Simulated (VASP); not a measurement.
# Al3Cu: relaxation of cell and atoms with PBEsol

The system is Al3Cu.

```
CELL_PARAMETERS angstrom
2.77968 0.00000 0.00000
0.00000 2.77968 0.00000
0.00000 0.00000 7.60296
ATOMIC_POSITIONS crystal
Al 0.00000 0.00000 0.50000
Al 0.50000 0.50000 0.22069
Al 0.50000 0.50000 0.77931
Cu 0.00000 0.00000 0.00000
```

```json
{
  "Program": "VASP 6.6.1",
  "Task": "relaxation of cell and atoms",
  "Functional": "PBEsol",
  "Potentials or basis": "VASP PAW PBE potentials, release 64 (Al, Cu)",
  "Cutoff": "600 eV",
  "k mesh": "16 × 16 × 6",
  "Occupations": "fermi-dirac, width 0.15 eV",
  "Spin": "no spin polarisation",
  "Dipole correction": "no",
  "Further INCAR settings": "ALGO = Fast; EDIFF = 1e-06; IBRION = 2; EDIFFG = -0.001; NSW = 80; ISIF = 3"
}
```

- Relaxed volume: 14.72 Å³/atom
- Relaxed cell: a = 2.788 Å, b = 2.788 Å, c = 7.574 Å, α = 90.00°, β = 90.00°, γ = 90.00°
- Space group after relaxing (to 0.1 Å): P4/mmm (No. 123)
- Energy gained by relaxing: 0.3 meV/atom
- Ionic steps: 45
- Pressure after relaxing: 0.0 GPa
- Band gap on the k mesh: zero (bands 10 and 11 overlap by 6.22 eV)

Step by step:
| step | energy change (eV) | largest force (eV/Å) | pressure (GPa) | volume (Å³) |
| --- | --- | --- | --- | --- |
| 1 | 0.0000 | 0.0575 | 0.46 | 58.75 |
| 3 | -0.0008 | 0.0321 | -0.17 | 59.03 |
| 5 | -0.0008 | 0.0276 | -0.13 | 59.08 |
| 7 | -0.0008 | 0.0270 | -0.26 | 59.09 |
| 9 | -0.0012 | 0.0055 | -0.14 | 58.90 |
| 11 | -0.0012 | 0.0126 | -0.21 | 58.96 |
| 13 | -0.0012 | 0.0097 | -0.05 | 58.94 |
| 15 | -0.0012 | 0.0012 | 0.27 | 58.76 |
| 17 | -0.0012 | 0.0052 | 0.02 | 58.84 |
| 19 | -0.0013 | 0.0029 | -0.07 | 58.89 |
| 21 | -0.0013 | 0.0034 | -0.04 | 58.88 |
| 23 | -0.0013 | 0.0035 | -0.02 | 58.87 |
| 25 | -0.0013 | 0.0036 | -0.05 | 58.87 |
| 27 | -0.0013 | 0.0036 | -0.01 | 58.87 |
| 29 | -0.0013 | 0.0036 | -0.08 | 58.87 |
| 31 | -0.0013 | 0.0036 | 0.00 | 58.87 |
| 33 | -0.0013 | 0.0031 | -0.02 | 58.87 |
| 35 | -0.0013 | 0.0031 | -0.09 | 58.87 |
| 37 | -0.0013 | 0.0031 | -0.01 | 58.87 |
| 39 | -0.0013 | 0.0017 | 0.08 | 58.87 |
| 41 | -0.0013 | 0.0005 | 0.02 | 58.87 |
| 43 | -0.0013 | 0.0005 | 0.10 | 58.87 |
| 45 | -0.0013 | 0.0004 | 0.01 | 58.87 |

Final structure:
```yaml
crystal:
  lattice:
    - [2.78792, 0.00000, 0.00000]
    - [0.00000, 2.78792, 0.00000]
    - [0.00000, 0.00000, 7.57423]
  atoms:
    - { symbol: Al, position: [0.00000, 0.00000, 0.50000] }
    - { symbol: Al, position: [0.50000, 0.50000, 0.22175] }
    - { symbol: Al, position: [0.50000, 0.50000, 0.77825] }
    - { symbol: Cu, position: [0.00000, 0.00000, 0.00000] }
```

Levels at points of the mesh, in eV from the Fermi level:
| k point | band 6 | band 7 | band 8 | band 9 | band 10 | band 11 | band 12 | band 13 | band 14 |
| --- | --- | --- | --- | --- | --- | --- | --- | --- | --- |
| (0.00, 0.00, 0.00) | -3.65 | -3.65 | -3.26 | -1.73 | 0.56 | 6.34 | 6.55 | 6.55 | 7.89 |
| (0.50, 0.00, 0.00) | -4.04 | -3.73 | -3.67 | -3.55 | -2.37 | -1.91 | 2.70 | 3.89 | 4.02 |
| (0.50, 0.50, 0.00) | -2.54 | -2.54 | -0.49 | -0.42 | 0.13 | 0.13 | 0.51 | 0.51 | 0.73 |
| (0.00, 0.00, 0.50) | -3.65 | -3.65 | -3.51 | -3.26 | 4.17 | 5.66 | 6.33 | 7.12 | 7.12 |
| (0.50, 0.00, 0.50) | -4.27 | -3.73 | -3.55 | -2.63 | -0.99 | -0.99 | 0.08 | 0.80 | 8.71 |
| (0.50, 0.50, 0.50) | -1.85 | -1.85 | -1.65 | -1.65 | -0.56 | -0.54 | 0.60 | 1.56 | 3.30 |

It took 19 min on 1 thread of AMD EPYC 9R45 96-Core Processor (Zen 5), with other jobs on the host, peak memory 0.32 GiB.

Caveat: the PAW data sets were made with another functional, which shifts forces and pressure a little.
